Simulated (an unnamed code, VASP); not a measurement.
ZnS in VASP and in the unnamed code

The input INCAR:

```
ALGO = Normal
EDIFF = 1E-6
ENCUT = 500
GGA = CA
GGA_COMPAT = F
ISIF = 2
ISMEAR = 0
LASPH = T
LCHARG = F
LREAL = F
LWAVE = F
NBANDS = 16
NELM = 120
PREC = Accurate
SIGMA = 0.02
```

Contents of KPOINTS:

```
k-points
0
Gamma
  10 10 10
```

The input POSCAR:

```
ZnS
1.0
    0.0000000000      2.6483452481      2.6483452481
    2.6483452481      0.0000000000      2.6483452481
    2.6483452481      2.6483452481      0.0000000000
Zn S
1 1
Direct
    0.0000000000      0.0000000000      0.0000000000
    0.2500000000      0.2500000000      0.2500000000
```

Input for the unnamed code:

```yaml
crystal:
  lattice:
    - [0.0, 2.6483452481, 2.6483452481]
    - [2.6483452481, 0.0, 2.6483452481]
    - [2.6483452481, 2.6483452481, 0.0]
  atoms:
    - { symbol: Zn, position: [0.0, 0.0, 0.0] }
    - { symbol: S, position: [0.25, 0.25, 0.25] }
basis:
  ecutwfc: 420
kpoints:
  mp_grid: { grid: [10, 10, 10] }
  band_path:
    path:
      - [[0.0, 0.0, 0.0], [-0.5, -0.5, 0.0], [-0.375, -0.375, 0.25]]
      - [[-0.375, 0.0, 0.375], [0.0, 0.0, 0.0], [0.0, 0.0, 0.5], [-0.5, -0.25, 0.25], [-0.5, -0.5, 0.0]]
    npoints: 10
hamiltonian:
  xc: lda
  pseudopotentials: { kind: paw, paw: { folder: soft_1 } }
scf:
  occupations: { method: gaussian, width: 0.02 }
  n_extra_bands: 7
output:
  forces: true
  stress: true
  eigenvalues: true
```

Alike in both runs: task single point; functional LDA; k mesh 10 × 10 × 10; occupations gaussian, width 0.02 eV; no spin polarisation.

|  | VASP | unnamed code |
| --- | --- | --- |
| version | VASP 6.6.1 | unnamed code |
| potentials or method | VASP PAW LDA potentials, release 64 (Zn, S), cutoff 500 eV | scalar-relativistic, plane waves, PAW |
| valence electrons in the cell | 18 | 18 |

```csv
,VASP,unnamed code,unnamed code less VASP
gap on the k mesh at the Fermi level (eV),2.16,2.12,-0.041
least direct gap on the mesh (eV),2.16,2.12,-0.041
pressure (GPa),0.2,0.0,-0.23
```

LDA's correlation is that of Perdew and Zunger in VASP and of Perdew and Wang (1992) in the unnamed code.

Cost of the runs:

|  | VASP | unnamed code |
| --- | --- | --- |
| wall time | not given | 0.83 s |
| run on | 1 core | 4 threads |
| processor | AMD EPYC 9R45 (Zen 5) | Intel Xeon 6975P-C (Granite Rapids) |
| launch command | `mpirun -np 1 vasp_std > vasp.out` | `dft run input.yaml --threads 4 --pin off --max-ram 10240MiB --backend cpu --events-out ev --progress --plain --runs-dir out` |

Each run was timed once on a shared host, so it is rough. A time includes anything else that the run computed. The unnamed code was a development build. These times show the scale of the cost.
